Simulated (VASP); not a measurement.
Write the native input for VASP 6.6.1 that does the following.

* Task: relaxation of the atoms
* Functional: BLYP
* Potentials or basis: VASP PAW PBE potentials, release 64 (F)
* Cutoff: 520 eV
* k mesh: 1 × 1 × 1
* Occupations: fermi-dirac, width 0.01 eV
* Spin: no spin polarisation
* Dipole correction: no
* Further INCAR settings: ALGO = Normal; EDIFF = 1e-06; IBRION = 2; EDIFFG = -0.01; NSW = 80

The structure of F2 lies in POSCAR:

```
F
1.0
   12.0000000000      0.0000000000      0.0000000000
    0.0000000000     12.3000000000      0.0000000000
    0.0000000000      0.0000000000     12.6000000000
F
2
Direct
    0.5000000000      0.5000000000      0.4436507937
    0.5000000000      0.5000000000      0.5563492063
```

One way to write it, as run:

INCAR

```
SYSTEM = F
PREC = Accurate
ENCUT = 520
EDIFF = 1E-6
ISMEAR = -1
SIGMA = 0.01
LREAL = .False.
LASPH = .True.
NELM = 80
ALGO = Normal
ISIF = 2
LWAVE = .False.
LCHARG = .False.
GGA = B5
ALDAX = 1.0
AGGAX = 1.0
AGGAC = 1.0
ALDAC = 0.0
IBRION = 2
NSW = 80
EDIFFG = -0.01
```

KPOINTS

```
Automatic mesh
0
Gamma
  1 1 1
  0 0 0
```

Potentials or basis: VASP PAW PBE potentials, release 64 (F).

The run is started by

```sh
$ cat potpaw_PBE.64/F/POTCAR > POTCAR
$ mpirun -np 1 vasp_gam > vasp.out
```

Results of the run:

```json
{
 "Energy gained by relaxing": "4.6 meV/atom",
 "Ionic steps": "3",
 "Gap between the frontier levels": "3.24 eV"
}
```

Run time: 7.5 min on 1 thread of Intel(R) Xeon(R) 6975P-C (Granite Rapids), with other jobs on the host, peak memory 1.5 GiB.
